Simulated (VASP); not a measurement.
# Ta (Fm-3m) in VASP: single point with r2SCAN

Aim: the single point of Ta with r2SCAN.

Program: VASP 6.6.1. These are calculated values, not measurements. Logs are shortened: lines on timing, memory, paths and dates and some standing lists are left out, and cuts for length are marked.

### 1 The cell of the first run

Symmetry: Fm-3m, No. 225, cubic system. The conventional cell has a = 4.176 Å, b = 4.176 Å, c = 4.176 Å, α = 90.00°, β = 90.00°, γ = 90.00°. Ta (site symmetry m-3m) has 12 Ta at 2.95 Å within 3.9 Å.

This isn't the form of Ta at room conditions, which is bcc.

### 2 Single point, r2SCAN

POSCAR

```
Ta
1.0
    0.0000000000      2.0877944925      2.0877944925
    2.0877944925      0.0000000000      2.0877944925
    2.0877944925      2.0877944925      0.0000000000
Ta
1
Direct
    0.0000000000      0.0000000000      0.0000000000
```

INCAR.step1

```
PREC = Accurate
ENCUT = 550
ISMEAR = 0
SIGMA = 0.1
LREAL = F
LASPH = T
NELM = 120
NBANDS = 12
GGA = PE
ALGO = Normal
EDIFF = 1E-5
LWAVE = T
LCHARG = F
GGA_COMPAT = F
```

INCAR.step2

```
PREC = Accurate
ENCUT = 550
EDIFF = 1E-6
ISMEAR = 0
SIGMA = 0.1
LREAL = F
LASPH = T
NELM = 120
ALGO = Normal
ISIF = 2
LWAVE = F
LCHARG = F
METAGGA = R2SCAN
LMIXTAU = T
NBANDS = 12
ISTART = 1
GGA_COMPAT = F
```

KPOINTS

```
Automatic mesh
0
Gamma
  18 18 18
```

Potentials or basis: VASP PAW PBE potentials, release 64 (Ta_pv).

The run is started by

```console
cat potpaw_PBE.64/Ta_pv/POTCAR > POTCAR
cp INCAR.step1 INCAR
mpirun -np 1 vasp_std > vasp.out
cp INCAR.step2 INCAR
mpirun -np 1 vasp_std > vasp.out
```

OUTCAR:

```text
PREC = Accurate
   ENCUT = 550
   EDIFF = 1E-6
   ISMEAR = 0
   LREAL = F
   LASPH = T
   NELM = 120
   ISIF = 2
   METAGGA = R2SCAN
   ISTART = 1

 ion  position               nearest neighbor table
   1  0.000  0.000  0.000-

  LATTYP: Found a face centered cubic cell.
 ALAT       =     4.1755889850

  Lattice vectors:

 A1 = (   0.0000000000,   2.0877944925,   2.0877944925)
 A2 = (   2.0877944925,   0.0000000000,   2.0877944925)
 A3 = (   2.0877944925,   2.0877944925,   0.0000000000)

Analysis of symmetry for initial positions (statically):
=====================================================================
 Subroutine PRICEL returns:
 Original cell was already a primitive cell.

 Routine SETGRP: Setting up the symmetry group for a
 face centered cubic supercell.

 Subroutine GETGRP returns: Found 48 space group operations
 (whereof 48 operations were pure point group operations)
 out of a pool of 48 trial point group operations.

The static configuration has the point symmetry O_h .

Analysis of symmetry for dynamics (positions and initial velocities):
=====================================================================
 Subroutine PRICEL returns:
 Original cell was already a primitive cell.

 Routine SETGRP: Setting up the symmetry group for a
 face centered cubic supercell.

 Subroutine GETGRP returns: Found 48 space group operations
 (whereof 48 operations were pure point group operations)
 out of a pool of 48 trial point group operations.

The dynamic configuration has the point symmetry O_h .

 Subroutine INISYM returns: Found 48 space group operations
 (whereof 48 operations are pure point group operations),
 and found     1 'primitive' translations

----------------------------------------------------------------------------------------

                                     Primitive cell

  volume of cell :      18.2009

  direct lattice vectors                    reciprocal lattice vectors
     0.000000000  2.087794493  2.087794493    -0.239487173  0.239487173  0.239487173
     2.087794493  0.000000000  2.087794493     0.239487173 -0.239487173  0.239487173
     2.087794493  2.087794493  0.000000000     0.239487173  0.239487173 -0.239487173

  length of vectors
     2.952587287  2.952587287  2.952587287     0.414803951  0.414803951  0.414803951

  position of ions in fractional coordinates (direct lattice)
[... 83 lines left out ...]
   ISIF   =      2    stress and relaxation
   ISYM   =      2    0-nonsym 1-usesym 2-fastsym
   POTIM  = 0.5000    time-step for ionic-motion
   TEBEG  =    0.0;   TEEND  =   0.0 temperature during run
   PSTRESS=    0.0 pullay stress
   NELECT =      11.0000    total number of electrons
   NUPDOWN=      -1.0000    fix difference up-down
   EMIN   =  10.00;   EMAX   =-10.00  energy-range for DOS
   EFERMI =   0.00;   METHOD = LEGACY
   ISMEAR =     0;   SIGMA  =   0.10  broadening in eV -4-tet -1-fermi 0-gaus
   EFERMI_NEDOS =   21; number of points for ismear=-14 and -15
   IALGO  =     38    algorithm
   IMIX   =      4    mixing-type and parameters
     AMIX     =   0.40;   BMIX     =  1.00
     AMIX_MAG =   1.60;   BMIX_MAG =  1.00
  volume/ion in A,a.u.               =      18.20       122.83
  Fermi-wavevector in a.u.,A,eV,Ry     =   1.384123  2.615613 26.065989  1.915796
  Thomas-Fermi vector in A             =   2.508657
   LORBIT       =      0    0 simple, 1 ext, 2 COOP (PROOUT), +10 PAW based schemes
   METAGGA = R2SCAN    functional components
   LHFCALC =     F    Hartree Fock is set to
   AEXX    =    0.0000 exact exchange contribution
   IVDW    =     0    specifies the selected vdW correction
   LEPSILON=     F    determine dielectric tensor
   LRPA    =     F    only Hartree local field effects (RPA)
 non-spin polarized calculation
 Gauss-broadening in eV      SIGMA  =   0.10
  energy-cutoff  :      550.00
  volume of cell :       18.20
 maximum number of plane-waves:       544
   NGX = 11   NGY = 11   NGZ = 11

 number of electron      11.0000001 magnetization

 Free energy of the ion-electron system (eV)
  ---------------------------------------------------
  ext. energy  EPLUGINS =         0.00000000
  ---------------------------------------------------
  free energy    TOTEN  =       -48.33441587 eV

  energy without entropy =      -48.32893184  energy(sigma->0) =      -48.33167385

 E-fermi :   5.6644     XC(G=0): -13.7049

 val. band max:        5.6587355055   @ k =  -0.4444   0.0556   0.0000
 cond. band min:       5.6856240690   @ k =   0.1111   0.0556   0.0000
 fundamental gap:      0.0268885636
 Fermi energy:         5.6644394504

 k-point     1 :       0.0000    0.0000    0.0000
  band No.  band energies     occupation
      1     -29.0432      2.00000
      2     -29.0432      2.00000
      3     -29.0432      2.00000
      4      -3.0436      2.00000
      5       6.1558      0.00000
      6       6.1558      0.00000
      7       6.1558      0.00000
      8       9.5398      0.00000
      9       9.5398      0.00000
     10      17.2169      0.00000
     11      18.7629      0.00000
     12      24.2070      0.00000
[... 331 lines left out ...]
 k-point    24 :      -0.2222    0.0556    0.0000
  band No.  band energies     occupation
      1     -29.6287      2.00000
      2     -29.1569      2.00000
      3     -29.1046      2.00000
      4      -0.8129      2.00000
      5       4.8080      2.00000
      6       6.5713      0.00000
      7       6.7525      0.00000
      8       8.9436      0.00000
      9      10.0034      0.00000
     10      17.2155      0.00000
     11      19.3379      0.00000
     12      22.9192      0.00000

 [... further k-points ...]

------------------------ aborting loop because EDIFF is reached ----------------------------------------

  FORCE on cell =-STRESS in cart. coord.  units (eV):
  Direction    XX          YY          ZZ          XY          YZ          ZX
  --------------------------------------------------------------------------------------
  -------------------------------------------------------------------------------------
  Total        0.6074907      0.6074907      0.6074907     -0.0000000     -0.0000000      0.0000000
  in kB       53.4757583     53.4757583     53.4757583     -0.0000000     -0.0000000      0.0000000
  external PRESSURE =      53.4757583 kB  Pullay stress =       0.0000000 kB

 VOLUME and BASIS-vectors are now :
 -----------------------------------------------------------------------------
  energy-cutoff  :      550.00
  volume of cell :       18.20
      direct lattice vectors                 reciprocal lattice vectors
     0.000000000  2.087794493  2.087794493    -0.239487173  0.239487173  0.239487173
     2.087794493  0.000000000  2.087794493     0.239487173 -0.239487173  0.239487173
     2.087794493  2.087794493  0.000000000     0.239487173  0.239487173 -0.239487173

 POSITION                                       TOTAL-FORCE (eV/Angst)
 -----------------------------------------------------------------------------------
      0.00000      0.00000      0.00000         0.000000      0.000000      0.000000
 -----------------------------------------------------------------------------------
    total drift:                               -0.000000      0.000000      0.000000

  FREE ENERGIE OF THE ION-ELECTRON SYSTEM (eV)
  ---------------------------------------------------
  free  energy   TOTEN  =       -48.3344158698 eV

  energy  without entropy=      -48.3289318368  energy(sigma->0) =      -48.33167385
```

OUTCAR.step1:

```text
PREC = Accurate
   ENCUT = 550
   ISMEAR = 0
   LREAL = F
   LASPH = T
[... 575 lines left out ...]

 POSITION                                       TOTAL-FORCE (eV/Angst)
 -----------------------------------------------------------------------------------
      0.00000      0.00000      0.00000         0.000000     -0.000000      0.000000
 -----------------------------------------------------------------------------------
    total drift:                                0.000000      0.000000      0.000000

  FREE ENERGIE OF THE ION-ELECTRON SYSTEM (eV)
  ---------------------------------------------------
  free  energy   TOTEN  =       -11.5623685009 eV

  energy  without entropy=      -11.5555065100  energy(sigma->0) =      -11.55893751
```

OSZICAR.step1:

```text
N       E                     dE             d eps       ncg     rms          rms(c)
DAV:   1     0.640356000809E+02    0.64036E+02   -0.63439E+03  4680   0.919E+02
DAV:   2    -0.110015635056E+02   -0.75037E+02   -0.73227E+02  5140   0.251E+02
DAV:   3    -0.120401137509E+02   -0.10386E+01   -0.10258E+01  5736   0.280E+01
DAV:   4    -0.120429861138E+02   -0.28724E-02   -0.28720E-02  5120   0.162E+00
DAV:   5    -0.120429961789E+02   -0.10065E-04   -0.10065E-04  5636   0.912E-02    0.130E+01
DAV:   6    -0.116785301101E+02    0.36447E+00   -0.28955E-01  5528   0.586E+00    0.634E+00
DAV:   7    -0.115637297040E+02    0.11480E+00   -0.33669E-01  5448   0.546E+00    0.362E-01
DAV:   8    -0.115625557850E+02    0.11739E-02   -0.10479E-02  5204   0.901E-01    0.271E-01
DAV:   9    -0.115623747980E+02    0.18099E-03   -0.41188E-04  5336   0.209E-01    0.263E-02
DAV:  10    -0.115623685009E+02    0.62971E-05   -0.87533E-06  3636   0.310E-02
   1 F= -.11562369E+02 E0= -.11558938E+02  d E =-.686199E-02
```

Wall time 84 s (1 thread of Intel Xeon (Emerald Rapids), shared host); peak memory 0.18 GiB.

What came out:

```yaml
Free_energy: -48.3344 eV
Pressure: 5.3 GPa
Band_gap_on_the_k_mesh: zero (an odd number of electrons rules out a gap without spin polarisation)
```

Caveat: the cell stands under pressure; the PAW data sets were made with another functional, which shifts forces and pressure a little; spin-orbit coupling is left out, which moves the levels of the heavy elements.

The gap in the log of VASP goes by the Fermi energy; the results here count the filled bands.